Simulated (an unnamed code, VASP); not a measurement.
**One calculation of SiBBr, two programs**

File INCAR:

```
ALGO = Normal
EDIFF = 1E-6
ENCUT = 500
GGA = PE
GGA_COMPAT = False
ISIF = 2
ISMEAR = 0
LASPH = True
LCHARG = False
LREAL = False
LWAVE = False
NBANDS = 14
NELM = 120
PREC = Accurate
SIGMA = 0.1
```

The input KPOINTS:

```
k-points
0
Gamma
  6 6 6
```

POSCAR

```
SiBBr
1.0
    1.7702923000      1.0220787400      4.3170337600
   -1.7702923000      1.0220787400      4.3170337600
    0.0000000000     -2.0441574700      4.3170337600
Si B Br
1 1 1
Direct
    0.0000000000      0.0000000000      0.0000000000
    0.5163071300      0.5163071300      0.5163071300
    0.7792715800      0.7792715800      0.7792715800
```

Input for the unnamed code:

```yaml
crystal:
  lattice:
    - [1.7702923, 1.02207874, 4.31703376]
    - [-1.7702923, 1.02207874, 4.31703376]
    - [0.0, -2.04415747, 4.31703376]
  atoms:
    - { symbol: Si, position: [0.0, 0.0, 0.0] }
    - { symbol: B, position: [0.51630713, 0.51630713, 0.51630713] }
    - { symbol: Br, position: [0.77927158, 0.77927158, 0.77927158] }
basis:
  ecutwfc: 420
kpoints:
  mp_grid: { grid: [6, 6, 6] }
hamiltonian:
  xc: pbe
scf:
  occupations: { method: gaussian, width: 0.1 }
  lower_state_search: "off"
output:
  forces: true
  stress: true
  eigenvalues: true
```

Alike in both runs: task single point; functional PBE; k mesh 6 × 6 × 6; occupations gaussian, width 0.1 eV; no spin polarisation.

```csv
,VASP,unnamed code
version,VASP 6.6.1,unnamed code
potentials or method,"VASP PAW PBE potentials, release 64 (Si, B, Br), cutoff 500 eV","scalar-relativistic, plane waves, PAW"
valence electrons in the cell,14,14
```

The unnamed code gave:

```
gap on the k mesh at the Fermi level (eV)                     : none
pressure (GPa)                                                : 15.0
traceless stress, the component that is largest in VASP (GPa) : 4.66
rms of the force components (eV/Å)                            : 1.213
```

Estimate VASP's values.

gap on the k mesh at the Fermi level (eV): none; pressure (GPa): 15.0; traceless stress, the component that is largest in VASP (GPa): 4.67; rms of the force components (eV/Å): 1.212.

Atom by atom the forces differ by 0.001 eV/Å (rms over components). A gap of «none» marks a metal or a gap that the smearing closes. The functional is the same, so the differences come from potentials, cutoffs and numerics.

How long it took:

|  | unnamed code | VASP |
| --- | --- | --- |
| wall time | 6.3 s | not given |
| run on | 1 thread | 1 core |
| processor | Intel Xeon at 2.8 GHz (Skylake/Cascade Lake) | Intel Xeon 8259CL |
| launch command | `dft run input.yaml --threads 1 --pin off --max-ram 2048MiB --backend cpu --events-out ev --progress --plain --runs-dir out` | `mpirun -np 1 vasp_std > vasp.out` |

Each time is that of a single run on a shared host, so it is rough. A time includes anything else that the run computed. The unnamed code was a development build. These times show the scale of the cost.
